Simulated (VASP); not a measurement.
## PdPt2: single point with PBE

The system is PdPt2.

```
Pt Pd
1.0
     0.00000    3.48603    3.48603
     3.48603    0.00000    3.48603
     3.48603    3.48603    0.00000
Pt Pd
4 2
Direct
  0.62500 0.62500 0.62500
  0.12500 0.62500 0.62500
  0.62500 0.62500 0.12500
  0.62500 0.12500 0.62500
  0.00000 0.00000 0.00000
  0.25000 0.25000 0.25000
```

- Program: VASP 6.6.1
- Task: single point
- Functional: PBE
- Potentials or basis: VASP PAW PBE potentials, release 64 (Pt, Pd)
- Cutoff: 500 eV
- k mesh: 8 × 8 × 8
- Occupations: fermi-dirac, width 0.1 eV
- Spin: no spin polarisation
- Dipole correction: no
- Further INCAR settings: ALGO = Normal; EDIFF = 1e-06; NBANDS = 39

| Item | Value |
| --- | --- |
| Pressure | 52.3 GPa |
| Band gap on the k mesh | zero (bands 30 and 31 overlap by 2.28 eV) |

Levels at points of the mesh, in eV from the Fermi level:
```tsv
k point	band 28	band 29	band 30	band 31	band 32	band 33
(0.00, 0.00, 0.00)	0.11	1.15	2.01	2.01	2.01	3.57
(0.50, 0.00, 0.00)	-0.35	-0.35	-0.01	-0.01	2.01	2.26
(0.50, 0.50, 0.00)	-0.77	-0.77	-0.77	-0.23	-0.23	3.31
```

Run time: 110 s on 1 thread of Intel Xeon 8481C, with other jobs on the host, peak memory 0.25 GiB.

Caveat: the cell stands under pressure; spin-orbit coupling is left out, which moves the levels of the heavy elements.
